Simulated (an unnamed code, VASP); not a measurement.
One calculation of ZrSn3O8, two programs

The input INCAR:

```
PREC = Accurate
ENCUT = 520
EDIFF = 1E-6
ISMEAR = 0
SIGMA = 0.01
LREAL = F
LASPH = T
NELM = 150
ALGO = Normal
ISIF = 2
LWAVE = F
LCHARG = F
MAGMOM = 0 0 0 0 0 0 0 0 0 0 0 0 0 0 0 0 0 0 0 0 0 0 0 0 0 0 0 0 0 0 0 0 0 0 0 0
LORBIT = 11
LSORBIT = T
GGA_COMPAT = F
LORBMOM = T
LMAXMIX = 4
GGA = PE
NBANDS = 124
KPAR = 4
```

File KPOINTS:

```
Automatic mesh
0
Gamma
  8 4 6
```

Contents of POSCAR:

```
ZrSn3O8
1.0
    3.5160838474      0.0000000000      0.0000000000
    0.0000000000      7.2359368520      0.0000000000
    0.0000000000      0.0000000000      5.3949399212
Sn O Zr
3 8 1
Direct
    0.5000000000      0.2511811113      0.4940193453
    0.0000000000      0.0000000000      0.0109443839
    0.5000000000      0.7488188887      0.4940193453
    0.5000000000      0.0000000000      0.3270231909
    0.0000000000      0.2475027778      0.1806169951
    0.0000000000      0.2570819304      0.6793907272
    0.5000000000      0.0000000000      0.8261087954
    0.5000000000      0.5000000000      0.3144269019
    0.0000000000      0.7524972222      0.1806169951
    0.0000000000      0.7429180696      0.6793907272
    0.5000000000      0.5000000000      0.8166900993
    0.0000000000      0.5000000000     -0.0032475065
```

Input for the unnamed code:

```yaml
crystal:
  lattice:
    - [3.5160838474, 0.0, 0.0]
    - [0.0, 7.235936852, 0.0]
    - [0.0, 0.0, 5.3949399212]
  atoms:
    - { symbol: Sn, position: [0.5, 0.2511811113, 0.4940193453] }
    - { symbol: Sn, position: [0.0, 0.0, 0.0109443839] }
    - { symbol: O, position: [0.5, 0.0, 0.3270231909] }
    - { symbol: O, position: [0.0, 0.2475027778, 0.1806169951] }
    - { symbol: O, position: [0.0, 0.2570819304, 0.6793907272] }
    - { symbol: O, position: [0.5, 0.0, 0.8261087954] }
    - { symbol: Sn, position: [0.5, 0.7488188887, 0.4940193453] }
    - { symbol: Zr, position: [0.0, 0.5, -0.0032475065] }
    - { symbol: O, position: [0.5, 0.5, 0.3144269019] }
    - { symbol: O, position: [0.0, 0.7524972222, 0.1806169951] }
    - { symbol: O, position: [0.0, 0.7429180696, 0.6793907272] }
    - { symbol: O, position: [0.5, 0.5, 0.8166900993] }
kpoints:
  mp_grid: { grid: [8, 4, 6] }
  band_path:
    path:
      - [0.0, 0.0, 0.0]
      - [0.5, 0.0, 0.0]
      - [0.5, 0.5, 0.0]
      - [0.0, 0.5, 0.0]
      - [0.0, 0.0, 0.5]
      - [0.5, 0.0, 0.5]
      - [0.5, 0.5, 0.5]
      - [0.0, 0.5, 0.5]
    npoints: 1
hamiltonian:
  xc: pbe
scf:
  occupations: { method: fixed }
  n_extra_bands: 14
magnetization:
  noncollinear: true
  spin_orbit: true
output:
  forces: true
  stress: true
  eigenvalues: true
```

Alike in both runs: task single point; functional PBE; k mesh 8 × 4 × 6; non-collinear spin, spin-orbit coupling.

|  | VASP | unnamed code |
| --- | --- | --- |
| version | VASP 6.6.1 | unnamed code |
| potentials or method | VASP PAW PBE potentials, release 64 (Sn_d, O, Zr_sv) | plane waves, PAW |
| plane-wave cutoff (eV) | 520 | 420 |
| occupations | gaussian, width 0.01 eV | fixed |
| valence electrons in the cell | 102 | 102 |

|  | VASP | unnamed code | unnamed code less VASP |
| --- | --- | --- | --- |
| pressure (GPa) | 7.6 | 7.1 | -0.54 |
| rms of the force components (eV/Å) | 0.136 | 0.116 | -0.0197 |

Time and hardware:

|  | unnamed code | VASP |
| --- | --- | --- |
| wall time | 16 s | not given |
| run on | 2 threads | 4 cores (one MPI rank each) |
| processor | AMD EPYC 7R13 (Zen 3) | Intel Xeon Platinum 8488C (Sapphire Rapids) |
| GPUs | 1 NVIDIA H100 GPU | none |
| launch command | not recorded | `mpirun -np 4 vasp_ncl > vasp.out` |

Each run was timed once on a shared host, so it is rough. A run may also have computed things that aren't shown. The unnamed code was a development build. These times show the scale of the cost.
